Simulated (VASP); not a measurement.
ZrC:

```
Zr C
1.0
     3.47473    0.00000    0.00000
    -1.73737    3.00920    0.00000
     0.00000    0.00000    4.60311
Zr C
2 2
Direct
  0.33333 0.66667 0.25000
  0.66667 0.33333 0.75000
  0.00000 0.00000 0.00000
  0.00000 0.00000 0.50000
```

The cell was generated, and may not be a known phase.

- Program: VASP 6.6.1
- Task: relaxation of cell and atoms
- Functional: PBE
- Potentials or basis: VASP PAW PBE potentials, release 64 (Zr_sv, C)
- Cutoff: 600 eV
- k mesh: 6 × 6 × 4
- Occupations: gaussian, width 0.2 eV
- Spin: no spin polarisation

At the start: pressure 18.6 GPa; volume 12.03 Å³/atom.

**Question.** Where does the relaxation end?

**Answer.** Over 9 steps the energy falls by 189.2 meV/atom and the volume is 13.05 Å³/atom (+8.5 %); space group P6_3/mmc (No. 194, to 0.1 Å) before and after.

Step by step:
```tsv
step	energy change (eV)	largest force (eV/Å)	pressure (GPa)	volume (Å³)
1	0.0000	0.0000	18.63	48.13
2	-0.1874	0.0000	-19.88	58.38
3	-0.4373	0.0000	-6.62	53.66
4	-0.7398	0.0000	-2.28	52.74
5	-0.7525	0.0000	-0.47	52.32
6	-0.7556	0.0000	-1.13	52.48
7	-0.7558	0.0000	-1.01	52.45
8	-0.7550	0.0000	1.40	51.87
9	-0.7566	0.0000	-0.01	52.21
```

Final structure:
```
Zr C
1.0
     3.36268    0.00000    0.00000
    -1.68134    2.91217    0.00000
     0.00000    0.00000    5.33127
Zr C
2 2
Direct
  0.33333 0.66667 0.25000
  0.66667 0.33333 0.75000
  0.00000 0.00000 0.00000
  0.00000 0.00000 0.50000
```

Caveat: a cell axis changed by over 15 % at a fixed basis, so the end point is rough.

The PBE cell relaxation behind this (4 atoms in its input) took 5.2 min of wall time on one MPI rank of Intel Xeon 8481C. Command: `mpirun -np 1 vasp_std > vasp.out`. The host was shared with other jobs, which can slow a run.
